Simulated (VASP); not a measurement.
# TiTeSe in VASP: notebook

TiTeSe is run at these levels: r2SCAN, PBE; tasks: single point.

Program: VASP 6.6.1. These are calculated values, not measurements. Logs are shortened: lines on timing, memory, paths and dates and some standing lists are left out, and cuts for length are marked.

### Step 1. The cell of the first run

The cell holds a slab with vacuum, 3 atoms: a = 3.683 Å, b = 3.683 Å, c = 30.763 Å, α = 90.00°, β = 90.00°, γ = 120.00°.

### Step 2. Single point, r2SCAN

POSCAR

```
TiTeSe
1.0
    3.6831555593      0.0000000000      0.0000000000
   -1.8415777796      3.1897062804      0.0000000000
    0.0000000000      0.0000000000     30.7625539864
Ti Se Te
1 1 1
Direct
    0.0000000000      0.0000000000      0.2972932513
    0.3333333333      0.6666666667      0.3421224658
    0.6666666667      0.3333333333      0.2382747377
```

INCAR.step1

```
SYSTEM = TiTeSe
  ALGO = Normal
  DIPOL = 0.5 0.5 0.293
  EDIFF = 1E-5
  ENCUT = 440
  GGA = PE
  GGA_COMPAT = .FALSE.
  IDIPOL = 3
  ISMEAR = -1
  LASPH = .TRUE.
  LCHARG = .FALSE.
  LDIPOL = .TRUE.
  LREAL = .FALSE.
  LWAVE = .TRUE.
  NBANDS = 19
  NELM = 120
  NELMDL = -8
  PREC = Accurate
  SIGMA = 0.02
```

INCAR.step2

```
SYSTEM = TiTeSe
  ALGO = Normal
  DIPOL = 0.5 0.5 0.293
  EDIFF = 1E-6
  ENCUT = 440
  GGA_COMPAT = .FALSE.
  IDIPOL = 3
  ISIF = 2
  ISMEAR = -1
  ISTART = 1
  LASPH = .TRUE.
  LCHARG = .FALSE.
  LDIPOL = .TRUE.
  LMIXTAU = .TRUE.
  LREAL = .FALSE.
  LWAVE = .FALSE.
  METAGGA = R2SCAN
  NBANDS = 19
  NELM = 120
  PREC = Accurate
  SIGMA = 0.02
```

KPOINTS

```
k-points
0
G
  6 6 1
  0 0 0
```

Potentials or basis: VASP PAW PBE potentials, release 64 (Ti_sv, Se, Te).

Run with:

```sh
> cat potpaw_PBE.64/Ti_sv/POTCAR potpaw_PBE.64/Se/POTCAR potpaw_PBE.64/Te/POTCAR > POTCAR
> cp INCAR.step1 INCAR
> mpirun -np 1 vasp_std > vasp.out
> cp INCAR.step2 INCAR
> mpirun -np 1 vasp_std > vasp.out
```

OUTCAR:

```text
SYSTEM = TiTeSe
   EDIFF = 1E-6
   ENCUT = 440
   ISIF = 2
   ISMEAR = -1
   ISTART = 1
   LASPH = .TRUE.
   LREAL = .FALSE.
   METAGGA = R2SCAN
   NELM = 120
   PREC = Accurate

 ion  position               nearest neighbor table
   1  0.000  0.000  0.297-   2 2.53   2 2.53   2 2.53   3 2.80   3 2.80   3 2.80
   2  0.333  0.667  0.342-   1 2.53   1 2.53   1 2.53
   3  0.667  0.333  0.238-   1 2.80   1 2.80   1 2.80

  LATTYP: Found a hexagonal cell.
 ALAT       =     3.6831555593
 C/A-ratio  =     8.3522277273

  Lattice vectors:

 A1 = (   3.6831555593,   0.0000000000,   0.0000000000)
 A2 = (  -1.8415777796,   3.1897062804,   0.0000000000)
 A3 = (   0.0000000000,   0.0000000000,  30.7625539864)

Analysis of symmetry for initial positions (statically):
=====================================================================
 Subroutine PRICEL returns:
 Original cell was already a primitive cell.

 Routine SETGRP: Setting up the symmetry group for a
 hexagonal supercell.

 Subroutine GETGRP returns: Found  6 space group operations
 (whereof  6 operations were pure point group operations)
 out of a pool of 24 trial point group operations.

The static configuration has the point symmetry C_3v.

Analysis of symmetry for dynamics (positions and initial velocities):
=====================================================================
 Subroutine PRICEL returns:
 Original cell was already a primitive cell.

 Routine SETGRP: Setting up the symmetry group for a
 hexagonal supercell.

 Subroutine GETGRP returns: Found  6 space group operations
 (whereof  6 operations were pure point group operations)
 out of a pool of 24 trial point group operations.

The dynamic configuration has the point symmetry C_3v.

 Subroutine INISYM returns: Found  6 space group operations
 (whereof  6 operations are pure point group operations),
 and found     1 'primitive' translations

----------------------------------------------------------------------------------------

                                     Primitive cell

  volume of cell :     361.4042

  direct lattice vectors                    reciprocal lattice vectors
     3.683155559  0.000000000  0.000000000     0.271506317  0.156754245  0.000000000
    -1.841577780  3.189706280  0.000000000     0.000000000  0.313508490  0.000000000
     0.000000000  0.000000000 30.762553986     0.000000000  0.000000000  0.032507054

  length of vectors
     3.683155559  3.683155559 30.762553986     0.313508490  0.313508490  0.032507054

  position of ions in fractional coordinates (direct lattice)
     0.000000000  0.000000000  0.297293251
     0.333333333  0.666666667  0.342122466
     0.666666667  0.333333333  0.238274738

  ion indices of the primitive-cell ions
   primitive index   ion index
                 1           1
                 2           2
                 3           3

----------------------------------------------------------------------------------------

 KPOINTS: k-points

Automatic generation of k-mesh.
 Grid dimensions read from file:
 generate k-points for:    6    6    1

 Generating k-lattice:

  Cartesian coordinates                     Fractional coordinates (reciprocal lattice)
     0.045251053  0.026125708  0.000000000     0.166666667  0.000000000  0.000000000
     0.000000000  0.052251415  0.000000000     0.000000000  0.166666667  0.000000000
     0.000000000  0.000000000  0.032507054     0.000000000  0.000000000  1.000000000

  Length of vectors
     0.052251415  0.052251415  0.032507054

  Shift w.r.t. Gamma in fractional coordinates (k-lattice)
     0.000000000  0.000000000  0.000000000

 Subroutine IBZKPT returns following result:
 ===========================================

 Found      7 irreducible k-points:

 Following reciprocal coordinates:
            Coordinates               Weight
  0.000000  0.000000  0.000000      1.000000
  0.166667 -0.000000  0.000000      6.000000
  0.333333  0.000000  0.000000      6.000000
  0.500000 -0.000000  0.000000      3.000000
  0.166667  0.166667  0.000000      6.000000
  0.333333  0.166667  0.000000     12.000000
  0.333333  0.333333  0.000000      2.000000
   k-points           NKPTS =      7   k-points in BZ     NKDIM =      7   number of bands    NBANDS=     19
   number of dos      NEDOS =    301   number of ions     NIONS =      3
   total plane-waves  NPLWV = 164640
   dimension x,y,z NGX =    28 NGY =   28 NGZ =  210
   dimension x,y,z NGXF=    56 NGYF=   56 NGZF=  420
   ions per type =               1   1   1
   NGX,Y,Z   is equivalent  to a cutoff of  12.64, 12.64, 11.35 a.u.
   NGXF,Y,Z  is equivalent  to a cutoff of  25.28, 25.28, 22.70 a.u.
 SYSTEM =  TiTeSe
   PREC   = accura    normal or accurate (medium, high low for compatibility)
   ISTART =      1    job   : 0-new  1-cont  2-samecut
   ICHARG =      0    charge: 1-file 2-atom 10-const
   ISPIN  =      1    spin polarized calculation?
   LNONCOLLINEAR =      F non collinear calculations
   LSORBIT =      F    spin-orbit coupling
   LASPH  =      T    aspherical Exc in radial PAW
   ENCUT  =  440.0 eV  32.34 Ry    5.69 a.u.   6.30  6.30 52.61*2*pi/ulx,y,z
   NELM   =    120;   NELMIN=  2; NELMDL=  0     # of ELM steps
   EDIFF  = 0.1E-05   stopping-criterion for ELM
   LREAL  =      F    real-space projection
   EDIFFG = 0.1E-04   stopping-criterion for IOM
   NSW    =      0    number of steps for IOM
   IBRION =     -1    ionic relax: 0-MD 1-quasi-New 2-CG
   NFREE  =      0    steps in history (QN), initial steepest desc. (CG)
   ISIF   =      2    stress and relaxation
   ISYM   =      2    0-nonsym 1-usesym 2-fastsym
   POTIM  = 0.5000    time-step for ionic-motion
   TEBEG  =    0.0;   TEEND  =   0.0 temperature during run
   PSTRESS=    0.0 pullay stress
   NELECT =      24.0000    total number of electrons
   NUPDOWN=      -1.0000    fix difference up-down
   EMIN   =  10.00;   EMAX   =-10.00  energy-range for DOS
   EFERMI =   0.00;   METHOD = LEGACY
   ISMEAR =    -1;   SIGMA  =   0.02  broadening in eV -4-tet -1-fermi 0-gaus
   EFERMI_NEDOS =   21; number of points for ismear=-14 and -15
   IALGO  =     38    algorithm
   IMIX   =      4    mixing-type and parameters
     AMIX     =   0.40;   BMIX     =  1.00
     AMIX_MAG =   1.60;   BMIX_MAG =  1.00
  volume/ion in A,a.u.               =     120.47       812.96
  Fermi-wavevector in a.u.,A,eV,Ry     =   0.662950  1.252794  5.979800  0.439503
  Thomas-Fermi vector in A             =   1.736178
   LORBIT       =      0    0 simple, 1 ext, 2 COOP (PROOUT), +10 PAW based schemes
   METAGGA = R2SCAN    functional components
   LHFCALC =     F    Hartree Fock is set to
   AEXX    =    0.0000 exact exchange contribution
   IVDW    =     0    specifies the selected vdW correction
   LEPSILON=     F    determine dielectric tensor
   LRPA    =     F    only Hartree local field effects (RPA)
 non-spin polarized calculation
  energy-cutoff  :      440.00
  volume of cell :      361.40
 maximum number of plane-waves:      7593
 NGX is ok and might be reduce to    28
   NGX = 13   NGY = 13   NGZ =105

 number of electron      24.0000006 magnetization

 dipolmoment           0.000000      0.000000      0.010115 electrons x Angstroem

 Free energy of the ion-electron system (eV)
  ---------------------------------------------------
  ext. energy  EPLUGINS =         0.00000000
  ---------------------------------------------------
  free energy    TOTEN  =       -55.83702666 eV

  energy without entropy =      -55.83455143  energy(sigma->0) =      -55.83578904

 E-fermi :  -2.7853     XC(G=0):  -2.3513

 val. band max:       -2.7976896049   @ k =   0.5000  -0.0000   0.0000
 cond. band min:      -2.6894105278   @ k =   0.3333   0.0000   0.0000
 fundamental gap:      0.1082790771
 Fermi energy:        -2.7852878189

 k-point     1 :       0.0000    0.0000    0.0000
  band No.  band energies     occupation
      1     -63.0848      2.00000
      2     -38.2817      2.00000
      3     -38.2817      2.00000
      4     -38.2465      2.00000
      5     -16.9437      2.00000
      6     -15.0329      2.00000
[... 11 lines left out ...]
     18       1.8059      0.00000
     19       2.2735      0.00000

 k-point     2 :       0.1667   -0.0000    0.0000
  band No.  band energies     occupation
      1     -63.0836      2.00000
      2     -38.2967      2.00000
      3     -38.2851      2.00000
      4     -38.2431      2.00000
      5     -16.7370      2.00000
      6     -14.7906      2.00000
[... 11 lines left out ...]
     18       2.3258      0.00000
     19       2.6890      0.00000

 k-point     3 :       0.3333    0.0000    0.0000
  band No.  band energies     occupation
      1     -63.0814      2.00000
      2     -38.3265      2.00000
      3     -38.2919      2.00000
      4     -38.2365      2.00000
      5     -16.2986      2.00000
      6     -14.1584      2.00000
[... 11 lines left out ...]
     18       2.7345      0.00000
     19       3.5538      0.00000

 k-point     4 :       0.5000   -0.0000    0.0000
  band No.  band energies     occupation
      1     -63.0803      2.00000
      2     -38.3413      2.00000
      3     -38.2953      2.00000
      4     -38.2332      2.00000
      5     -16.0663      2.00000
      6     -13.7072      2.00000
[... 11 lines left out ...]
     18       2.3341      0.00000
     19       2.8462      0.00000

 k-point     5 :       0.1667    0.1667    0.0000
  band No.  band energies     occupation
      1     -63.0819      2.00000
      2     -38.3162      2.00000
      3     -38.2931      2.00000
      4     -38.2381      2.00000
      5     -16.4129      2.00000
      6     -14.3443      2.00000
[... 11 lines left out ...]
     18       3.1249      0.00000
     19       3.3789      0.00000

 k-point     6 :       0.3333    0.1667    0.0000
  band No.  band energies     occupation
      1     -63.0803      2.00000
      2     -38.3336      2.00000
      3     -38.3030      2.00000
      4     -38.2332      2.00000
      5     -16.0734      2.00000
      6     -13.7268      2.00000
[... 11 lines left out ...]
     18       2.9369      0.00000
     19       4.0465      0.00000

 k-point     7 :       0.3333    0.3333    0.0000
  band No.  band energies     occupation
      1     -63.0797      2.00000
      2     -38.3256      2.00000
      3     -38.3201      2.00000
      4     -38.2316      2.00000
      5     -15.9633      2.00000
      6     -13.4734      2.00000
[... 11 lines left out ...]
     18       3.0913      0.00000
     19       4.1668      0.00000

------------------------ aborting loop because EDIFF is reached ----------------------------------------

 vacuum level on the upper side and lower side of the slab       (xc-potential included)         0.085        -0.067

  FORCE on cell =-STRESS in cart. coord.  units (eV):
  Direction    XX          YY          ZZ          XY          YZ          ZX
  --------------------------------------------------------------------------------------
  -------------------------------------------------------------------------------------
  Total       -0.0523570     -0.0523570      0.1486421     -0.0000000      0.0000000     -0.0000000
  in kB       -0.2321092     -0.2321092      0.6589602     -0.0000000      0.0000000     -0.0000000
  external PRESSURE =       0.0649139 kB  Pullay stress =       0.0000000 kB

 VOLUME and BASIS-vectors are now :
 -----------------------------------------------------------------------------
  energy-cutoff  :      440.00
  volume of cell :      361.40
      direct lattice vectors                 reciprocal lattice vectors
     3.683155559  0.000000000  0.000000000     0.271506317  0.156754245  0.000000000
    -1.841577780  3.189706280  0.000000000     0.000000000  0.313508490  0.000000000
     0.000000000  0.000000000 30.762553986     0.000000000  0.000000000  0.032507054

 POSITION                                       TOTAL-FORCE (eV/Angst)
 -----------------------------------------------------------------------------------
      0.00000      0.00000      9.14550         0.000000      0.000000     -0.033611
     -0.00000      2.12647     10.52456        -0.000000     -0.000000      0.084205
      1.84158      1.06324      7.32994         0.000000      0.000000     -0.050594
 -----------------------------------------------------------------------------------
    total drift:                                0.000000      0.000000      0.002158

  FREE ENERGIE OF THE ION-ELECTRON SYSTEM (eV)
  ---------------------------------------------------
  free  energy   TOTEN  =       -55.8370266596 eV

  energy  without entropy=      -55.8345514273  energy(sigma->0) =      -55.83578904

 vacuum level on the upper side and lower side of the slab         2.307         2.151
```

Wall time 7.5 min (1 thread of Intel Xeon 8481C, shared host); peak memory 0.46 GiB.

What came out:

* Free energy: -55.8370 eV
* Largest force: 0.084 eV/Å
* Band gap on the k mesh: zero (bands 12 and 13 overlap by 0.26 eV)

Forces in eV/Å, atoms in the order of the input:
```
Ti   0.000  0.000 -0.034
Se   0.000  0.000  0.084
Te   0.000  0.000 -0.051
```

Levels at points of the mesh, in eV from the Fermi level:
| k point | band 10 | band 11 | band 12 | band 13 | band 14 | band 15 |
| --- | --- | --- | --- | --- | --- | --- |
| (0.00, 0.00, 0.00) | -1.83 | 0.25 | 0.25 | 0.65 | 0.65 | 0.90 |
| (0.50, 0.00, 0.00) | -2.86 | -2.21 | -1.17 | -0.01 | 1.09 | 1.43 |

Caveat: the PAW data sets were made with another functional, which shifts forces and pressure a little; spin-orbit coupling is left out, which moves the levels of the heavy elements.

### Step 3. Single point, PBE

INCAR

```
SYSTEM = TiTeSe
ALGO = Normal
DIPOL = 0.5 0.5 0.293
EDIFF = 1E-6
ENCUT = 400
GGA = PE
GGA_COMPAT = .False.
IDIPOL = 3
ISIF = 2
ISMEAR = -1
LASPH = .True.
LCHARG = .False.
LDIPOL = .True.
LREAL = .False.
LWAVE = .False.
NBANDS = 19
NELM = 120
NELMDL = -8
PREC = Accurate
SIGMA = 0.001
```

KPOINTS

```
k-points
0
Gamma
  6 6 1
  0 0 0
```

POSCAR is that of step 2.

Potentials or basis: VASP PAW PBE potentials, release 64 (Ti_sv, Se, Te).

Run with:

```sh
> cat potpaw_PBE.64/Ti_sv/POTCAR potpaw_PBE.64/Se/POTCAR potpaw_PBE.64/Te/POTCAR > POTCAR
> mpirun -np 1 vasp_std > vasp.out
```

Wall time 73 s (1 thread of Intel Xeon 8481C, shared host); peak memory 0.34 GiB.

Results (log left out):

* Free energy: -17.2149 eV
* Largest force: 0.235 eV/Å
* Band gap on the k mesh: zero (bands 12 and 13 overlap by 0.30 eV)

Forces on the atoms (eV/Å):
```
Ti   0.000  0.000  0.037
Se   0.000  0.000  0.198
Te   0.000  0.000 -0.235
```

Levels at points of the mesh, in eV from the Fermi level:
| k point | band 9 | band 10 | band 11 | band 12 | band 13 | band 14 | band 15 | band 16 |
| --- | --- | --- | --- | --- | --- | --- | --- | --- |
| (0.00, 0.00, 0.00) | -2.39 | -1.56 | 0.29 | 0.29 | 0.84 | 0.84 | 0.85 | 3.40 |
| (0.50, 0.00, 0.00) | -2.61 | -2.48 | -1.90 | -0.89 | 0.00 | 1.08 | 1.36 | 3.03 |

Caveat: spin-orbit coupling is left out, which moves the levels of the heavy elements.

### Step 4. Single point, PBE

INCAR

```
PREC = Accurate
ENCUT = 400
EDIFF = 1E-6
ISMEAR = -1
SIGMA = 0.02
LREAL = False
LASPH = True
NELM = 120
ALGO = Normal
ISIF = 2
LWAVE = False
LCHARG = True
LDIPOL = True
IDIPOL = 3
DIPOL = 0.5 0.5 0.293
GGA = PE
LELF = True
LVHAR = True
LVACPOTAV = True
NBANDS = 19
GGA_COMPAT = False
NELMDL = -8
```

KPOINTS

```
regular mesh
0
Gamma
  6 6 1
```

POSCAR is that of step 3.

Run with:

```sh
> cat potpaw_PBE.64/Ti_sv/POTCAR potpaw_PBE.64/Se/POTCAR potpaw_PBE.64/Te/POTCAR > POTCAR
> mpirun -np 1 vasp_std > vasp.out
```

Run time: 73 s. Hardware: 1 thread of Intel Xeon 8481C, shared host; peak memory 0.35 GiB.

It converged, with:

| Item | Value |
| --- | --- |
| Free energy | -17.2171 eV |
| Largest force | 0.235 eV/Å |
| Band gap on the k mesh | zero (bands 12 and 13 overlap by 0.30 eV) |

Forces in eV/Å, atoms in the order of the input:
```
Ti   0.000  0.000  0.038
Se   0.000  0.000  0.197
Te   0.000  0.000 -0.235
```

Levels at points of the mesh, in eV from the Fermi level:
```
           k point  band 8  band 9  band 10  band 11  band 12  band 13  band 14  band 15  band 16  band 17
(0.00, 0.00, 0.00)   -2.41   -2.41    -1.57     0.28     0.28     0.83     0.83     0.84     3.39     3.39
(0.50, 0.00, 0.00)   -4.13   -2.62    -2.49    -1.91    -0.90    -0.01     1.07     1.35     3.02     3.07
```

Caveat: spin-orbit coupling is left out, which moves the levels of the heavy elements.

### Step 5. Single point, PBE

INCAR

```
SYSTEM = TiTeSe
PREC = Accurate ; ENCUT = 400
EDIFF = 1E-6 ; ISMEAR = 1
SIGMA = 0.2 ; LREAL = .FALSE.
LASPH = .TRUE. ; NELM = 120
ALGO = Normal ; ISIF = 2
LWAVE = .FALSE. ; LCHARG = .FALSE.
LDIPOL = .TRUE. ; IDIPOL = 3
DIPOL = 0.5 0.5 0.293 ; GGA = PE
NBANDS = 19 ; GGA_COMPAT = .FALSE.
NELMDL = -8
```

KPOINTS

```
regular mesh
0
G
  6 6 1
  0 0 0
```

POSCAR is that of step 4.

Run with:

```sh
> cat potpaw_PBE.64/Ti_sv/POTCAR potpaw_PBE.64/Se/POTCAR potpaw_PBE.64/Te/POTCAR > POTCAR
> mpirun -np 1 vasp_std > vasp.out
```

Run time: 49 s. Hardware: 1 thread of Intel Xeon 8481C, shared host; peak memory 0.35 GiB.

Results (log left out):

| Property | Result |
| --- | --- |
| Free energy | -17.2182 eV |
| Largest force | 0.226 eV/Å |
| Band gap on the k mesh | zero (bands 12 and 13 overlap by 0.30 eV) |

Forces on the atoms (eV/Å):
```
Ti   0.000  0.000  0.039
Se   0.000  0.000  0.187
Te   0.000  0.000 -0.226
```

Levels at points of the mesh, in eV from the Fermi level:
```
           k point  band 8  band 9  band 10  band 11  band 12  band 13  band 14  band 15  band 16  band 17
(0.00, 0.00, 0.00)   -2.38   -2.38    -1.55     0.31     0.31     0.86     0.86     0.86     3.41     3.41
(0.50, 0.00, 0.00)   -4.10   -2.59    -2.46    -1.88    -0.87     0.01     1.10     1.38     3.04     3.09
```

Caveat: spin-orbit coupling is left out, which moves the levels of the heavy elements.

### Step 6. Overview

```csv
level,cutoff (eV),smearing,gap on the mesh (eV),largest force (eV/Å)
r2SCAN,440,fermi-dirac 0.02 eV,none,0.08
PBE,400,fermi-dirac 0.001 eV,none,0.24
PBE,400,fermi-dirac 0.02 eV,none,0.24
PBE,400,methfessel-paxton 0.2 eV,none,0.23
```

Alike in all rows: task single point; potentials or basis VASP PAW PBE potentials, release 64 (Ti_sv, Se, Te); no spin polarisation; cell as given; k mesh 6 × 6 × 1.

Caveats: spin-orbit coupling is left out, which moves the levels of the heavy elements; the PAW data sets were made with another functional, which shifts forces and pressure a little (at least some runs).

Absolute energies hang on the potentials; compare differences alone.

The gap in the log of VASP goes by the Fermi energy; the results here count the filled bands.